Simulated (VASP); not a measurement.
# TiN (Fm-3m) in VASP: single point with r2SCAN+rVV10

Aim: the single point of TiN with r2SCAN+rVV10.

Program: VASP 6.6.1. These are calculated values, not measurements. Logs are shortened: lines on timing, memory, paths and dates and some standing lists are left out, and cuts for length are marked.

## (1) The cell of the first run

Symmetry: Fm-3m, No. 225, cubic system. Conventional cell: a = 4.226 Å, b = 4.226 Å, c = 4.226 Å, α = 90.00°, β = 90.00°, γ = 90.00°. Within 2.8 Å of Ti (site symmetry m-3m) lie 6 N at 2.11 Å. Within 2.8 Å of N (site symmetry m-3m) lie 6 Ti at 2.11 Å.

## (2) Single point, r2SCAN+rVV10

POSCAR

```
TiN
1.0
    0.0000000000      2.1127902614      2.1127902614
    2.1127902614      0.0000000000      2.1127902614
    2.1127902614      2.1127902614      0.0000000000
Ti N
1 1
Direct
    0.0000000000      0.0000000000      0.0000000000
    0.5000000000      0.5000000000      0.5000000000
```

INCAR.step1

```
  ALGO = Normal
  EDIFF = 1E-5
  ENCUT = 660
  GGA = PE
  GGA_COMPAT = False
  ISMEAR = 0
  LASPH = True
  LCHARG = False
  LREAL = False
  LWAVE = True
  NBANDS = 16
  NELM = 120
  PREC = Accurate
  SIGMA = 0.1
```

INCAR.step2

```
  ALGO = Normal
  BPARAM = 11.95
  CPARAM = 0.0093
  EDIFF = 1E-6
  ENCUT = 660
  GGA_COMPAT = False
  ISIF = 2
  ISMEAR = 0
  ISTART = 1
  IVDW_NL = 2
  LASPH = True
  LCHARG = False
  LMIXTAU = True
  LREAL = False
  LUSE_VDW = True
  LWAVE = False
  METAGGA = R2SCAN
  NBANDS = 16
  NELM = 120
  PREC = Accurate
  SIGMA = 0.1
```

KPOINTS

```
k-points
0
Gamma
  18 18 18
```

Potentials or basis: VASP PAW PBE potentials, release 64 (Ti_sv, N).

Started as:

```sh
cat potpaw_PBE.64/Ti_sv/POTCAR potpaw_PBE.64/N/POTCAR > POTCAR
cp INCAR.step1 INCAR
mpirun -np 1 vasp_std > vasp.out
cp INCAR.step2 INCAR
mpirun -np 1 vasp_std > vasp.out
```

OUTCAR:

```text
BPARAM = 11.95
   EDIFF = 1E-6
   ENCUT = 660
   ISIF = 2
   ISMEAR = 0
   ISTART = 1
   IVDW_NL = 2
   LASPH = True
   LREAL = False
   METAGGA = R2SCAN
   NELM = 120
   PREC = Accurate

 ion  position               nearest neighbor table
   1  0.000  0.000  0.000-   2 2.11   2 2.11   2 2.11   2 2.11   2 2.11   2 2.11
   2  0.500  0.500  0.500-   1 2.11   1 2.11   1 2.11   1 2.11   1 2.11   1 2.11

  LATTYP: Found a face centered cubic cell.
 ALAT       =     4.2255805228

  Lattice vectors:

 A1 = (   0.0000000000,   2.1127902614,   2.1127902614)
 A2 = (   2.1127902614,   0.0000000000,   2.1127902614)
 A3 = (   2.1127902614,   2.1127902614,   0.0000000000)

Analysis of symmetry for initial positions (statically):
=====================================================================
 Subroutine PRICEL returns:
 Original cell was already a primitive cell.

 Routine SETGRP: Setting up the symmetry group for a
 face centered cubic supercell.

 Subroutine GETGRP returns: Found 48 space group operations
 (whereof 48 operations were pure point group operations)
 out of a pool of 48 trial point group operations.

The static configuration has the point symmetry O_h .

Analysis of symmetry for dynamics (positions and initial velocities):
=====================================================================
 Subroutine PRICEL returns:
 Original cell was already a primitive cell.

 Routine SETGRP: Setting up the symmetry group for a
 face centered cubic supercell.

 Subroutine GETGRP returns: Found 48 space group operations
 (whereof 48 operations were pure point group operations)
 out of a pool of 48 trial point group operations.

The dynamic configuration has the point symmetry O_h .

 Subroutine INISYM returns: Found 48 space group operations
 (whereof 48 operations are pure point group operations),
 and found     1 'primitive' translations

----------------------------------------------------------------------------------------

                                     Primitive cell

  volume of cell :      18.8625

  direct lattice vectors                    reciprocal lattice vectors
     0.000000000  2.112790261  2.112790261    -0.236653874  0.236653874  0.236653874
     2.112790261  0.000000000  2.112790261     0.236653874 -0.236653874  0.236653874
     2.112790261  2.112790261  0.000000000     0.236653874  0.236653874 -0.236653874

  length of vectors
     2.987936642  2.987936642  2.987936642     0.409896533  0.409896533  0.409896533

  position of ions in fractional coordinates (direct lattice)
     0.000000000  0.000000000  0.000000000
     0.500000000  0.500000000  0.500000000

  ion indices of the primitive-cell ions
   primitive index   ion index
                 1           1
                 2           2

----------------------------------------------------------------------------------------

 KPOINTS: k-points

Automatic generation of k-mesh.
 Grid dimensions read from file:
 generate k-points for:   18   18   18

 Generating k-lattice:

  Cartesian coordinates                     Fractional coordinates (reciprocal lattice)
    -0.013147437  0.013147437  0.013147437     0.055555556  0.000000000  0.000000000
     0.013147437 -0.013147437  0.013147437     0.000000000  0.055555556  0.000000000
     0.013147437  0.013147437 -0.013147437     0.000000000  0.000000000  0.055555556

  Length of vectors
     0.022772030  0.022772030  0.022772030

  Shift w.r.t. Gamma in fractional coordinates (k-lattice)
     0.000000000  0.000000000  0.000000000

 Subroutine IBZKPT returns following result:
 ===========================================

 Found    195 irreducible k-points:

 Following reciprocal coordinates:
            Coordinates               Weight
  0.000000  0.000000  0.000000      1.000000
  0.055556  0.000000  0.000000      8.000000
  0.111111  0.000000  0.000000      8.000000
  0.166667  0.000000  0.000000      8.000000
  0.222222  0.000000  0.000000      8.000000
  0.277778  0.000000  0.000000      8.000000
[... 16 lines left out ...]
 -0.277778  0.055556  0.000000     24.000000
 -0.222222  0.055556  0.000000     24.000000
 [... further k-points ...]
   k-points           NKPTS =    195   k-points in BZ     NKDIM =    195   number of bands    NBANDS=     16
   number of dos      NEDOS =    301   number of ions     NIONS =      2
   total plane-waves  NPLWV =  21952
   dimension x,y,z NGX =    28 NGY =   28 NGZ =   28
   dimension x,y,z NGXF=    56 NGYF=   56 NGZF=   56
   ions per type =               1   1
   NGX,Y,Z   is equivalent  to a cutoff of  15.58, 15.58, 15.58 a.u.
   NGXF,Y,Z  is equivalent  to a cutoff of  31.16, 31.16, 31.16 a.u.
 SYSTEM =  unknown system
   PREC   = accura    normal or accurate (medium, high low for compatibility)
   ISTART =      1    job   : 0-new  1-cont  2-samecut
   ICHARG =      0    charge: 1-file 2-atom 10-const
   ISPIN  =      1    spin polarized calculation?
   LNONCOLLINEAR =      F non collinear calculations
   LSORBIT =      F    spin-orbit coupling
   LASPH  =      T    aspherical Exc in radial PAW
   ENCUT  =  660.0 eV  48.51 Ry    6.96 a.u.   6.26  6.26  6.26*2*pi/ulx,y,z
   NELM   =    120;   NELMIN=  2; NELMDL=  0     # of ELM steps
   EDIFF  = 0.1E-05   stopping-criterion for ELM
   LREAL  =      F    real-space projection
   EDIFFG = 0.1E-04   stopping-criterion for IOM
   NSW    =      0    number of steps for IOM
   IBRION =     -1    ionic relax: 0-MD 1-quasi-New 2-CG
   NFREE  =      0    steps in history (QN), initial steepest desc. (CG)
   ISIF   =      2    stress and relaxation
   ISYM   =      2    0-nonsym 1-usesym 2-fastsym
   POTIM  = 0.5000    time-step for ionic-motion
   TEBEG  =    0.0;   TEEND  =   0.0 temperature during run
   PSTRESS=    0.0 pullay stress
   NELECT =      17.0000    total number of electrons
   NUPDOWN=      -1.0000    fix difference up-down
   EMIN   =  10.00;   EMAX   =-10.00  energy-range for DOS
   EFERMI =   0.00;   METHOD = LEGACY
   ISMEAR =     0;   SIGMA  =   0.10  broadening in eV -4-tet -1-fermi 0-gaus
   EFERMI_NEDOS =   21; number of points for ismear=-14 and -15
   IALGO  =     38    algorithm
   IMIX   =      4    mixing-type and parameters
     AMIX     =   0.40;   BMIX     =  1.00
     AMIX_MAG =   1.60;   BMIX_MAG =  1.00
  volume/ion in A,a.u.               =       9.43        63.65
  Fermi-wavevector in a.u.,A,eV,Ry     =   1.581338  2.988296 34.023142  2.500630
  Thomas-Fermi vector in A             =   2.681429
   LORBIT       =      0    0 simple, 1 ext, 2 COOP (PROOUT), +10 PAW based schemes
   METAGGA = R2SCAN    functional components
   LHFCALC =     F    Hartree Fock is set to
   AEXX    =    0.0000 exact exchange contribution
   IVDW_NL    =     2    kernel type
   BPARAM     =11.9500
   IVDW    =     0    specifies the selected vdW correction
   LEPSILON=     F    determine dielectric tensor
   LRPA    =     F    only Hartree local field effects (RPA)
 non-spin polarized calculation
 Gauss-broadening in eV      SIGMA  =   0.10
  energy-cutoff  :      660.00
  volume of cell :       18.86
 maximum number of plane-waves:       745
 NGX is ok and might be reduce to    28

 number of electron      16.9999999 magnetization

 Free energy of the ion-electron system (eV)
  ---------------------------------------------------
  ext. energy  EPLUGINS =         0.00000000
  ---------------------------------------------------
  free energy    TOTEN  =       -25.69202595 eV

  energy without entropy =      -25.68793488  energy(sigma->0) =      -25.68998041

 E-fermi :  11.8035     XC(G=0): -13.9787

 val. band max:       11.7948774239   @ k =   0.1111   0.0556   0.0000
 cond. band min:      11.8140639734   @ k =   0.4444   0.2222   0.1111
 fundamental gap:      0.0191865495
 Fermi energy:        11.8034874833

 k-point     1 :       0.0000    0.0000    0.0000
  band No.  band energies     occupation
      1     -48.5302      2.00000
      2     -23.4619      2.00000
      3     -23.4619      2.00000
      4     -23.4619      2.00000
      5      -6.5341      2.00000
      6       9.4027      2.00000
[... 8 lines left out ...]
     15      25.6676      0.00000
     16      32.2350      0.00000

 k-point     2 :       0.0556    0.0000    0.0000
  band No.  band energies     occupation
      1     -48.5271      2.00000
      2     -23.4839      2.00000
      3     -23.4636      2.00000
      4     -23.4636      2.00000
      5      -6.4721      2.00000
      6       9.0468      2.00000
[... 8 lines left out ...]
     15      25.7092      0.00000
     16      32.1562      0.00000

 k-point     3 :       0.1111    0.0000    0.0000
  band No.  band energies     occupation
      1     -48.5182      2.00000
      2     -23.5468      2.00000
      3     -23.4685      2.00000
      4     -23.4685      2.00000
      5      -6.2909      2.00000
      6       8.2515      2.00000
[... 8 lines left out ...]
     15      25.7601      0.00000
     16      31.8844      0.00000

 k-point     4 :       0.1667    0.0000    0.0000
  band No.  band energies     occupation
      1     -48.5044      2.00000
      2     -23.6418      2.00000
      3     -23.4760      2.00000
      4     -23.4760      2.00000
      5      -6.0050      2.00000
      6       7.2936      2.00000
[... 8 lines left out ...]
     15      25.6723      0.00000
     16      31.3455      0.00000
[... 324 lines left out ...]
 k-point    22 :      -0.3333    0.0556    0.0000
  band No.  band energies     occupation
      1     -48.4458      2.00000
      2     -24.0147      2.00000
      3     -23.5294      2.00000
      4     -23.5005      2.00000
      5      -4.6575      2.00000
      6       4.2645      2.00000
[... 8 lines left out ...]
     15      25.5703      0.00000
     16      27.9538      0.00000

 k-point    23 :      -0.2778    0.0556    0.0000
  band No.  band energies     occupation
      1     -48.4618      2.00000
      2     -23.9129      2.00000
      3     -23.5218      2.00000
      4     -23.4898      2.00000
      5      -5.0598      2.00000
      6       5.0201      2.00000
[... 8 lines left out ...]
     15      25.3056      0.00000
     16      28.7390      0.00000

 k-point    24 :      -0.2222    0.0556    0.0000
  band No.  band energies     occupation
      1     -48.4795      2.00000
      2     -23.7980      2.00000
      3     -23.5117      2.00000
      4     -23.4795      2.00000
      5      -5.4721      2.00000
      6       5.8872      2.00000
[... 8 lines left out ...]
     15      25.3683      0.00000
     16      29.5798      0.00000

 [... further k-points ...]

------------------------ aborting loop because EDIFF is reached ----------------------------------------

  FORCE on cell =-STRESS in cart. coord.  units (eV):
  Direction    XX          YY          ZZ          XY          YZ          ZX
  --------------------------------------------------------------------------------------
  -------------------------------------------------------------------------------------
  Total        0.1776130      0.1776130      0.1776130      0.0000000      0.0000000     -0.0000000
  in kB       15.0864221     15.0864221     15.0864221      0.0000000      0.0000000     -0.0000000
  external PRESSURE =      15.0864221 kB  Pullay stress =       0.0000000 kB

 VOLUME and BASIS-vectors are now :
 -----------------------------------------------------------------------------
  energy-cutoff  :      660.00
  volume of cell :       18.86
      direct lattice vectors                 reciprocal lattice vectors
     0.000000000  2.112790261  2.112790261    -0.236653874  0.236653874  0.236653874
     2.112790261  0.000000000  2.112790261     0.236653874 -0.236653874  0.236653874
     2.112790261  2.112790261  0.000000000     0.236653874  0.236653874 -0.236653874

 POSITION                                       TOTAL-FORCE (eV/Angst)
 -----------------------------------------------------------------------------------
      0.00000      0.00000      0.00000        -0.000000      0.000000     -0.000000
      2.11279      2.11279      2.11279         0.000000     -0.000000      0.000000
 -----------------------------------------------------------------------------------
    total drift:                                0.000000      0.000000      0.000000

  FREE ENERGIE OF THE ION-ELECTRON SYSTEM (eV)
  ---------------------------------------------------
  free  energy   TOTEN  =       -25.6920259507 eV

  energy  without entropy=      -25.6879348756  energy(sigma->0) =      -25.68998041
```

Wall time 10 min (1 thread of Intel Xeon 8481C, shared host); peak memory 0.32 GiB.

What came out:

```
Free energy            : -25.6920 eV
Pressure               : 1.5 GPa
Band gap on the k mesh : zero (an odd number of electrons rules out a gap without spin polarisation)
```

Levels at points of the mesh, in eV from the Fermi level:
| k point | band 6 | band 7 | band 8 | band 9 | band 10 | band 11 | band 12 | band 13 |
| --- | --- | --- | --- | --- | --- | --- | --- | --- |
| (0.00, 0.00, 0.00) | -2.40 | -2.40 | -2.40 | -0.63 | -0.63 | -0.63 | 0.60 | 0.60 |
| (0.50, 0.00, 0.00) | -8.60 | -5.98 | -5.98 | 1.77 | 1.77 | 2.48 | 6.03 | 6.03 |
| (0.50, 0.50, 0.00) | -6.31 | -3.64 | -3.64 | -3.16 | 1.70 | 2.49 | 2.49 | 3.79 |

Caveat: the PAW data sets were made with another functional, which shifts forces and pressure a little; an odd number of electrons without spin polarisation forces a metal; a magnetic or distorted state may lie lower.
